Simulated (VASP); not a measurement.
# Zr2CO2 in VASP: single point with PBE+D3(BJ)

Aim: the single point of Zr2CO2 with PBE+D3(BJ).

All numbers are computed with VASP 6.6.1; they aren't measurements. Logs are shortened: lines on timing, memory, paths and dates and some standing lists are left out, and cuts for length are marked.

## (1) The cell of the first run

The cell holds a slab with vacuum, 5 atoms: a = 3.195 Å, b = 3.195 Å, c = 34.000 Å, α = 90.00°, β = 90.00°, γ = 120.00°.

## (2) Single point, PBE+D3(BJ), non-collinear spin, zero start, spin-orbit coupling

The input, INCAR:

```
PREC     = Accurate       # precision mode
ENCUT    = 520            # plane-wave cutoff, eV
EDIFF    = 1E-6           # SCF threshold, eV
ISMEAR   = 0              # smearing method
SIGMA    = 0.02           # smearing width, eV
LREAL    = False          # projectors in reciprocal space
LASPH    = True           # aspherical terms in the spheres
NELM     = 150            # most SCF steps
ALGO     = Normal         # electronic algorithm
ISIF     = 2              # what is computed and relaxed
LWAVE    = False          # write WAVECAR
LCHARG   = False          # write CHGCAR
MAGMOM   = 0 0 0 0 0 0 0 0 0 0 0 0 0 0 0 # initial moments
LORBIT   = 11             # projections on sites
LSORBIT  = True           # spin-orbit coupling
GGA_COMPAT= False        
LORBMOM  = True         
LMAXMIX  = 4              # l up to which the mixer works
LDIPOL   = True         
IDIPOL   = 3            
DIPOL    = 0.5 0.5 0.500
GGA      = PE             # functional
IVDW     = 12             # dispersion correction
NBANDS   = 55             # bands
```

The input, KPOINTS:

```
Automatic mesh
0
Gamma
  12 12 1
```

The input, POSCAR:

```
Zr2CO2
1.0
    3.1953533365      0.0000000000      0.0000000000
   -1.5976766682      2.7672571635      0.0000000000
    0.0000000000      0.0000000000     34.0000000000
Zr C O
2 1 2
Direct
    0.3333333333      0.6666666667      0.5434577247
    0.6666666667      0.3333333333      0.4565422753
    0.0000000000      0.0000000000      0.5000000000
    0.0000000000      0.0000000000      0.5751873716
    0.0000000000      0.0000000000      0.4248126284
```

Potentials or basis: VASP PAW PBE potentials, release 64 (Zr_sv, C, O).

Run with:

```sh
cat potpaw_PBE.64/Zr_sv/POTCAR potpaw_PBE.64/C/POTCAR potpaw_PBE.64/O/POTCAR > POTCAR
mpirun -np 1 vasp_ncl > vasp.out
```

OUTCAR:

```text
PREC = Accurate
   ENCUT = 520
   EDIFF = 1E-6
   ISMEAR = 0
   LREAL = False
   LASPH = True
   NELM = 150
   ISIF = 2
   LORBIT = 11
   LSORBIT = True
   GGA = PE
   IVDW = 12
 IVDW          = 12

 ion  position               nearest neighbor table
   1  0.333  0.667  0.543-   4 2.14   4 2.14   4 2.14   3 2.36   3 2.36   3 2.36   2 3.48   2 3.48
                             2 3.48
   2  0.667  0.333  0.457-   5 2.14   5 2.14   5 2.14   3 2.36   3 2.36   3 2.36   1 3.48   1 3.48
                             1 3.48
   3  0.000  0.000  0.500-   1 2.36   2 2.36   1 2.36   2 2.36   2 2.36   1 2.36
   4  0.000  0.000  0.575-   1 2.14   1 2.14   1 2.14
   5  0.000  0.000  0.425-   2 2.14   2 2.14   2 2.14

  LATTYP: Found a hexagonal cell.
 ALAT       =     3.1953533365
 C/A-ratio  =    10.6404508108

  Lattice vectors:

 A1 = (   3.1953533365,   0.0000000000,   0.0000000000)
 A2 = (  -1.5976766682,   2.7672571635,   0.0000000000)
 A3 = (   0.0000000000,   0.0000000000,  34.0000000000)

Analysis of symmetry for initial positions (statically):
=====================================================================
 Subroutine PRICEL returns:
 Original cell was already a primitive cell.

 Routine SETGRP: Setting up the symmetry group for a
 hexagonal supercell.

 Subroutine GETGRP returns: Found 12 space group operations
 (whereof 12 operations were pure point group operations)
 out of a pool of 24 trial point group operations.

The static configuration has the point symmetry D_3d.

Analysis of symmetry for dynamics (positions and initial velocities):
=====================================================================
 Subroutine PRICEL returns:
 Original cell was already a primitive cell.

 Routine SETGRP: Setting up the symmetry group for a
 hexagonal supercell.

 Subroutine GETGRP returns: Found 12 space group operations
 (whereof 12 operations were pure point group operations)
 out of a pool of 24 trial point group operations.

The dynamic configuration has the point symmetry D_3d.

Analysis of structural, dynamic, and magnetic symmetry:
=====================================================================
 Subroutine PRICEL returns:
 Original cell was already a primitive cell.

 Routine SETGRP: Setting up the symmetry group for a
 hexagonal supercell.

 Subroutine GETGRP returns: Found 12 space group operations
 (whereof 12 operations were pure point group operations)
 out of a pool of 24 trial point group operations.

The overall configuration has the point symmetry D_3d.

 Subroutine INISYM returns: Found 12 space group operations
 (whereof 12 operations are pure point group operations),
 and found     1 'primitive' translations

----------------------------------------------------------------------------------------

                                     Primitive cell

  volume of cell :     300.6404

  direct lattice vectors                    reciprocal lattice vectors
     3.195353337  0.000000000  0.000000000     0.312954436  0.180684328  0.000000000
    -1.597676668  2.767257164  0.000000000     0.000000000  0.361368655  0.000000000
     0.000000000  0.000000000 34.000000000     0.000000000  0.000000000  0.029411765

  length of vectors
     3.195353337  3.195353336 34.000000000     0.361368655  0.361368655  0.029411765

  position of ions in fractional coordinates (direct lattice)
     0.333333333  0.666666667  0.543457725
     0.666666667  0.333333333  0.456542275
     0.000000000  0.000000000  0.500000000
     0.000000000  0.000000000  0.575187372
     0.000000000  0.000000000  0.424812628

  ion indices of the primitive-cell ions
   primitive index   ion index
                 1           1
                 2           2
                 3           3
                 4           4
                 5           5

----------------------------------------------------------------------------------------

 KPOINTS: Automatic mesh

Automatic generation of k-mesh.
 Grid dimensions read from file:
 generate k-points for:   12   12    1

 Generating k-lattice:

  Cartesian coordinates                     Fractional coordinates (reciprocal lattice)
     0.026079536  0.015057027  0.000000000     0.083333333  0.000000000  0.000000000
     0.000000000  0.030114055  0.000000000     0.000000000  0.083333333  0.000000000
     0.000000000  0.000000000  0.029411765     0.000000000  0.000000000  1.000000000

  Length of vectors
     0.030114055  0.030114055  0.029411765
[... 87 lines left out ...]

 number of electron      40.0000006 magnetization      -0.0000000     -0.0000000      0.0000000

 number of electron      40.0000006 magnetization      -0.0000000     -0.0000000     -0.0000000

 dipolmoment           0.000000      0.000000     -0.000000 electrons x Angstroem

 Free energy of the ion-electron system (eV)
  ---------------------------------------------------
  ext. energy  EPLUGINS =         0.00000000
  ---------------------------------------------------
  free energy    TOTEN  =       -45.46355241 eV

  energy without entropy =      -45.46355241  energy(sigma->0) =      -45.46355241

 E-fermi :  -3.4369     XC(G=0):  -2.7597

 val. band max:       -3.5983652398   @ k =   0.1667   0.0833   0.0000
 cond. band min:      -3.0392025936   @ k =   0.3333   0.0000   0.0000
 fundamental gap:      0.5591626461
 Fermi energy:        -3.4368733531

 k-point     1 :       0.0000    0.0000    0.0000
  band No.  band energies     occupation
      1     -52.1083      1.00000
      2     -52.1083      1.00000
      3     -52.0804      1.00000
      4     -52.0804      1.00000
      5     -31.2074      1.00000
      6     -31.2074      1.00000
[... 1034 lines left out ...]
     51       2.6539      0.00000
     52       2.6539      0.00000
 [bands above 52 left out]

------------------------ aborting loop because EDIFF is reached ----------------------------------------

 vacuum level on the upper side and lower side of the slab       (xc-potential included)         0.000         0.000

 Edisp (eV)   -1.08337

 E8    (eV) :    -0.5053

  FORCE on cell =-STRESS in cart. coord.  units (eV):
  Direction    XX          YY          ZZ          XY          YZ          ZX
  --------------------------------------------------------------------------------------
  -------------------------------------------------------------------------------------
  Total       0.12643     0.12643     0.03942     0.00000     0.00000     0.00000
  in kB       0.67377     0.67377     0.21005     0.00000     0.00000     0.00000
  external pressure =        0.52 kB  Pullay stress =        0.00 kB

 VOLUME and BASIS-vectors are now :
 -----------------------------------------------------------------------------
  energy-cutoff  :      520.00
  volume of cell :      300.64
      direct lattice vectors                 reciprocal lattice vectors
     3.195353337  0.000000000  0.000000000     0.312954436  0.180684328  0.000000000
    -1.597676668  2.767257164  0.000000000     0.000000000  0.361368655  0.000000000
     0.000000000  0.000000000 34.000000000     0.000000000  0.000000000  0.029411765

 POSITION                                       TOTAL-FORCE (eV/Angst)
 -----------------------------------------------------------------------------------
     -0.00000      1.84484     18.47756        -0.000000      0.000000     -0.007081
      1.59768      0.92242     15.52244         0.000000     -0.000000      0.007081
      0.00000      0.00000     17.00000         0.000000      0.000000      0.000000
      0.00000      0.00000     19.55637         0.000000      0.000000      0.025440
      0.00000      0.00000     14.44363        -0.000000      0.000000     -0.025440
 -----------------------------------------------------------------------------------
    total drift:                               -0.000000      0.000000      0.000000

  FREE ENERGIE OF THE ION-ELECTRON SYSTEM (eV)
  ---------------------------------------------------
  free  energy   TOTEN  =       -46.5469193308 eV

  energy  without entropy=      -46.5469193308  energy(sigma->0) =      -46.54691933

 vacuum level on the upper side and lower side of the slab         3.017         3.017

 orbital moment (x)

 # of ion     p       d       tot
 ----------------------------------------
  1        -0.000  -0.000  -0.000
  2        -0.000  -0.000  -0.000
  3        -0.000   0.000  -0.000
  4        -0.000   0.000  -0.000
  5         0.000   0.000   0.000
 ----------------------------------------
           -0.000  -0.000  -0.000

 orbital moment (y)

 # of ion     p       d       tot
 ----------------------------------------
  1        -0.000  -0.000  -0.000
  2        -0.000  -0.000  -0.000
  3        -0.000   0.000  -0.000
  4         0.000   0.000   0.000
  5        -0.000   0.000  -0.000
 ----------------------------------------
           -0.000  -0.000  -0.000

 orbital moment (z)

 # of ion     p       d       tot
 ----------------------------------------
  1         0.000   0.000   0.000
  2         0.000   0.000   0.000
  3         0.000   0.000   0.000
  4         0.000   0.000   0.000
  5         0.000   0.000   0.000
 ----------------------------------------
            0.000   0.000   0.000

 Spin-Orbit-Coupling matrix elements

 Ion:    1  E_soc:     -0.1373460
 l=   1
     0.0000000    -0.0223552    -0.0225258
    -0.0223552     0.0000000    -0.0223552
    -0.0225258    -0.0223552     0.0000000
 l=   2
     0.0000000    -0.0001022     0.0000000    -0.0001022    -0.0003747
    -0.0001022     0.0000000    -0.0002726    -0.0001084    -0.0001022
     0.0000000    -0.0002726     0.0000000    -0.0002726     0.0000000
    -0.0001022    -0.0001084    -0.0002726     0.0000000    -0.0001022
    -0.0003747    -0.0001022     0.0000000    -0.0001022     0.0000000
 l=   3
     0.0000000     0.0000000     0.0000000     0.0000000     0.0000000     0.0000000     0.0000000
     0.0000000     0.0000000     0.0000000     0.0000000     0.0000000     0.0000000     0.0000000
     0.0000000     0.0000000     0.0000000     0.0000000     0.0000000     0.0000000     0.0000000
     0.0000000     0.0000000     0.0000000     0.0000000     0.0000000     0.0000000     0.0000000
[... 69 lines left out ...]
 l=   2
     0.0000000     0.0000000     0.0000000     0.0000000     0.0000000
     0.0000000     0.0000000     0.0000000     0.0000000     0.0000000
     0.0000000     0.0000000     0.0000000     0.0000000     0.0000000
     0.0000000     0.0000000     0.0000000     0.0000000     0.0000000
     0.0000000     0.0000000     0.0000000     0.0000000     0.0000000
 l=   3
     0.0000000     0.0000000     0.0000000     0.0000000     0.0000000     0.0000000     0.0000000
     0.0000000     0.0000000     0.0000000     0.0000000     0.0000000     0.0000000     0.0000000
     0.0000000     0.0000000     0.0000000     0.0000000     0.0000000     0.0000000     0.0000000
     0.0000000     0.0000000     0.0000000     0.0000000     0.0000000     0.0000000     0.0000000
     0.0000000     0.0000000     0.0000000     0.0000000     0.0000000     0.0000000     0.0000000
     0.0000000     0.0000000     0.0000000     0.0000000     0.0000000     0.0000000     0.0000000
     0.0000000     0.0000000     0.0000000     0.0000000     0.0000000     0.0000000     0.0000000

 total charge

# of ion       s       p       d       tot
------------------------------------------
    1        2.182   6.039   1.580   9.802
    2        2.182   6.039   1.580   9.802
    3        0.870   1.511   0.000   2.381
    4        1.574   3.438   0.000   5.012
    5        1.574   3.438   0.000   5.012
--------------------------------------------------
tot          8.383  20.465   3.161  32.009

 magnetization (x)

# of ion       s       p       d       tot
------------------------------------------
    1        0.000   0.000   0.000   0.000
    2        0.000   0.000   0.000   0.000
    3       -0.000   0.000   0.000  -0.000
    4        0.000   0.000   0.000   0.000
    5        0.000   0.000   0.000   0.000
--------------------------------------------------
tot          0.000   0.000   0.000   0.000

 magnetization (y)

# of ion       s       p       d       tot
------------------------------------------
    1       -0.000  -0.000   0.000  -0.000
    2        0.000  -0.000   0.000  -0.000
    3        0.000   0.000   0.000   0.000
    4       -0.000   0.000   0.000  -0.000
    5       -0.000   0.000   0.000  -0.000
--------------------------------------------------
tot         -0.000  -0.000   0.000  -0.000

 magnetization (z)

# of ion       s       p       d       tot
------------------------------------------
    1        0.000   0.000   0.000   0.000
    2        0.000   0.000   0.000   0.000
    3        0.000   0.000   0.000   0.000
    4        0.000   0.000   0.000   0.000
    5        0.000   0.000   0.000   0.000
--------------------------------------------------
tot          0.000   0.000   0.000   0.000
```

Wall time 12 min (1 thread of Intel Xeon 6975P-C (Granite Rapids), shared host); peak memory 1.2 GiB.

What came out:

| Property | Result |
| --- | --- |
| Free energy | -46.5469 eV |
| Largest force | 0.025 eV/Å |
| Net moment | 0.00 μB per cell |
| Valence electrons inside the program's atomic spheres | Zr 9.80; C 2.38; O 5.01 |
| Dispersion energy per atom | -0.217 eV |

Forces in eV/Å, atoms in the order of the input:
```
Zr   0.000  0.000 -0.007
Zr   0.000  0.000  0.007
C    0.000  0.000  0.000
O    0.000  0.000  0.025
O    0.000  0.000 -0.025
```

Moments on the atoms (μB; x, y, z):
```
Zr  0.00 0.00 0.00
Zr  0.00 0.00 0.00
C   0.00 0.00 0.00
O   0.00 0.00 0.00
O   0.00 0.00 0.00
```
